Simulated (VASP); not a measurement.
A run of VASP 6.6.1:

Contents of INCAR:

```
PREC = Accurate
ENCUT = 600
EDIFF = 1E-7
ISMEAR = 0
SIGMA = 0.1
LREAL = False
LASPH = True
NELM = 60
ALGO = Normal
ISIF = 3
LWAVE = False
LCHARG = False
GGA = PE
IBRION = 2
NSW = 90
EDIFFG = -0.04
```

Contents of KPOINTS:

```
regular mesh
0
Gamma
  6 6 6
```

POSCAR

```
CsAs3
1.0
   -1.9306257100      2.6966186600      5.4591614400
    1.9306257100     -2.6966186600      5.4591614400
    1.9306257100      2.6966186600     -5.4591614400
Cs As
1 3
Direct
    0.5000000000      0.0000000000      0.5000000000
    0.7565909000      0.7565909000      0.0000000000
    0.2434091000      0.2434091000      0.0000000000
    0.0000000000      0.5000000000      0.5000000000
```

Potentials or basis: VASP PAW PBE potentials, release 64 (Cs_sv, As).

Command:

```bash
$ cat potpaw_PBE.64/Cs_sv/POTCAR potpaw_PBE.64/As/POTCAR > POTCAR
$ mpirun -np 1 vasp_std > vasp.out
```

Hardware: 1 thread of Intel(R) Xeon(R) Platinum 8488C (Sapphire Rapids), with other jobs on the host.

**Question.** How long does it take, and how much memory?

**Answer.** Run time: 41 min on 1 thread of Intel(R) Xeon(R) Platinum 8488C (Sapphire Rapids), with other jobs on the host, peak memory 0.5 GiB. Counts: scf iterations 168, k points 46, ion steps 17.
